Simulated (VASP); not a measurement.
Runs of VASP 6.6.1 on Mg2SO. The structure is trigonal, space group P3m1 (No. 156). The conventional cell has a = 3.627 Å, b = 3.627 Å, c = 5.923 Å, α = 90.00°, β = 90.00°, γ = 120.00°. O (site symmetry 3m) has 4 Mg at 1.95 to 2.15 Å within 2.6 Å. Within 3.1 Å of S (site symmetry 3m) lie 4 Mg at 2.33 to 2.45 Å. Mg (site symmetry 3m) has 1 O at 1.95 Å and 3 S at 2.33 Å within 2.6 Å. Within 2.8 Å of Mg (site symmetry 3m) lie 3 O at 2.15 Å and 1 S at 2.45 Å. 

```tsv
level	potentials or basis	k mesh	cutoff (eV)	grid for exact exchange (PRECFOCK)	share of exact exchange	screening parameter	gap on the mesh (eV)	pressure (GPa)	largest force (eV/Å)
PBE	VASP PAW PBE potentials, release 64 (O, S, Mg)	6 × 6 × 4	600	-	-	-	1.58	1.6	0.13
LDA	VASP PAW LDA potentials, release 64 (O, S, Mg)	6 × 6 × 4	600	-	-	-	1.36	-3.4	0.06
HSE06	VASP PAW PBE potentials, release 64 (O, S, Mg)	6 × 6 × 2	520	Normal	0.25	0.2079 1/Å	(a)	-0.3	0.02
LDA	VASP PAW LDA potentials, release 64 (O, S, Mg)	6 × 6 × 2	600	-	-	-	1.36	-3.4	0.06
```

Alike in all rows: task single point; no spin polarisation; cell as given; smearing gaussian 0.01 eV.

Q: Estimate the missing entries.

A: (a) 2.64.

Caveats: some runs use coarse meshes; the cell stands under tension (at least some runs); the PAW data sets were made with another functional, which shifts forces and pressure a little (at least some runs).

Wall-clock times with 4 atoms in the input: LDA single point (2 runs), 10 to 33 s each; PBE single point, 31 s; HSE06 single point, 20 min. They ran on one MPI rank of Intel Xeon 8259CL. Launch command: `mpirun -np 1 vasp_std > vasp.out`. The times give a sense of scale, and aren't a controlled comparison. The hosts were shared with other jobs.
